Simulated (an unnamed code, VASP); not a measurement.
NbInSe4 in VASP and in the unnamed code

```
Nb In Se
1.0
     5.03025    0.00000    0.00000
    -2.51512    4.35632    0.00000
     0.00000    0.00000    5.99903
Nb In Se
1 1 4
Direct
  0.00000 0.00000 0.00000
  0.00000 0.00000 0.50000
  0.33333 0.66667 0.00000
  0.66667 0.33333 0.00000
  0.33333 0.66667 0.50000
  0.66667 0.33333 0.50000
```

Alike in both runs: functional PBE; k mesh 6 × 6 × 4; occupations gaussian, width 0.1 eV; collinear spin.

The unnamed code relaxed the structure, and its values are those at the end. VASP's run is a single point on that final structure, the one shown.

|  | VASP | unnamed code |
| --- | --- | --- |
| version | VASP 6.6.1 | unnamed code |
| potentials or method | VASP PAW PBE potentials, release 64 (Nb_sv, In_d, Se) | scalar-relativistic, plane waves, PAW |
| plane-wave cutoff (eV) | 520 | 420 |
| valence electrons in the cell | 50 | 90 |

VASP gave:

* gap on the k mesh at the Fermi level (eV): none
* pressure (GPa): -0.7
* net moment per atom (μB): 0.00
* size of the moment on the site where the two differ most (μB): 0.00

Q: What did the unnamed code give for the same quantities?

A: gap on the k mesh at the Fermi level (eV): none; pressure (GPa): 0.1; net moment per atom (μB): 0.17; size of the moment on the site where the two differ most (μB): 0.85.

The net moments are unlike, so the other rows may belong to different states. Site moments also hang on the region over which each program counts them. A gap of «none» marks a metal or a gap that the smearing closes. VASP's potentials hold 50 valence electrons a cell and the unnamed code's 90, so a difference there can come from the potentials and not from the codes.

Cost of the runs:

|  | VASP | unnamed code |
| --- | --- | --- |
| wall time | not given | 179 s |
| run on | 1 core | 1 thread |
| processor | Intel Xeon 6975P-C (Granite Rapids) | Arm Neoverse V1 |
| launch command | `mpirun -np 1 vasp_std > vasp.out` | `dft run input.yaml --threads 1 --pin off --max-ram 2560MiB --backend cpu --events-out ev --progress --plain --runs-dir out` |

Each time is that of a single run on a shared host, so it is rough. The unnamed code's time covers its whole relaxation, of 6 steps. The unnamed code was a development build. These times show the scale of the cost.
